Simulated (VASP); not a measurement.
Crystal: ZnSnN2.

```
CELL_PARAMETERS angstrom
3.39000 0.00000 0.00000
0.00000 3.39000 0.00000
0.00000 0.00000 4.80000
ATOMIC_POSITIONS crystal
Zn 0.00000 0.00000 0.00000
Sn 0.50000 0.50000 0.50000
N 0.00000 0.50000 0.26000
N 0.50000 0.00000 0.74000
```

- Program: VASP 6.6.1
- Task: relaxation of cell and atoms
- Functional: PBE
- Potentials or basis: VASP PAW PBE potentials, release 64 (Zn, Sn_d, N)
- Cutoff: 600 eV
- k mesh: 4 × 4 × 3
- Occupations: gaussian, width 0.15 eV
- Spin: no spin polarisation

At the start: pressure 3.2 GPa; volume 13.79 Å³/atom.

Question: Where does the relaxation end?

Answer: Over 4 steps the energy falls by 24.2 meV/atom and the volume is 13.92 Å³/atom (+0.9 %); space group P-4m2 (No. 115, to 0.1 Å) before and after.

Step by step:
| step | energy change (eV) | largest force (eV/Å) | pressure (GPa) | volume (Å³) |
| --- | --- | --- | --- | --- |
| 1 | 0.0000 | 1.2444 | 3.21 | 55.16 |
| 2 | -0.0755 | 0.1133 | -3.52 | 57.40 |
| 3 | -0.0786 | 0.2885 | -2.51 | 57.01 |
| 4 | -0.0966 | 0.0082 | 0.10 | 55.67 |

Final structure:
```cif
data_structure
_symmetry_space_group_name_H-M 'P 1'
_symmetry_Int_Tables_number 1
_cell_length_a 3.4086
_cell_length_b 3.4086
_cell_length_c 4.7917
_cell_angle_alpha 90.000
_cell_angle_beta 90.000
_cell_angle_gamma 90.000
_cell_volume 55.67
loop_
_atom_site_label
_atom_site_type_symbol
_atom_site_fract_x
_atom_site_fract_y
_atom_site_fract_z
_atom_site_occupancy
Zn1 Zn 0.00000 0.00000 0.00000 1
Sn1 Sn 0.50000 0.50000 0.50000 1
N1 N 0.00000 0.50000 0.24451 1
N2 N 0.50000 0.00000 0.75549 1
```

Caveat: the k points lie up to 0.46 Å⁻¹ apart in the final cell.

Time and hardware: the PBE cell relaxation behind this (4 atoms in its input) took 1.7 min (wall time) on one MPI rank of Intel Xeon 8481C. Launch command: `mpirun -np 1 vasp_std > vasp.out`. The host was shared with other jobs, which can slow a run.
